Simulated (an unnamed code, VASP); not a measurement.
**One calculation of Sn, two programs**

```
Sn
1.0
     7.38928    0.00000    0.00000
    -3.69464    6.39930    0.00000
     0.00000    0.00000    4.57551
Sn
6
Direct
  0.61969 0.61969 0.16667
  0.38031 0.00000 0.50000
  0.00000 0.38031 0.83333
  0.00000 0.61969 0.33333
  0.38031 0.38031 0.66667
  0.61969 0.00000 0.00000
```

Alike in both runs: functional PBE; k mesh 6 × 6 × 8; occupations fermi-dirac, width 0.15 eV; no spin polarisation.

The unnamed code relaxed the structure, and its values are those at the end. VASP's run is a single point on that final structure, the one shown.

|  | VASP | unnamed code |
| --- | --- | --- |
| version | VASP 6.6.1 | unnamed code |
| potentials or method | VASP PAW PBE potentials, release 64 (Sn_d) | scalar-relativistic, plane waves, PAW |
| plane-wave cutoff (eV) | 500 | 420 |
| valence electrons in the cell | 84 | 84 |

```tsv
	VASP	unnamed code	unnamed code less VASP
gap on the k mesh at the Fermi level (eV)	none	none	-
pressure (GPa)	0.0	0.0	+0.04
```

A gap of «none» marks a metal or a gap that the smearing closes.

Time and hardware:

|  | unnamed code | VASP |
| --- | --- | --- |
| wall time | 182 s | not given |
| run on | 1 thread | 1 core |
| processor | Arm Neoverse V1 | virtual AMD Turin |
| launch command | `dft run input.yaml --threads 1 --pin off --max-ram 2560MiB --backend cpu --events-out ev --progress --plain --runs-dir out` | `mpirun -np 1 vasp_std > vasp.out` |

Each time is that of a single run on a shared host, so it is rough. The unnamed code's time covers its whole relaxation, of 4 steps. The unnamed code was a development build.
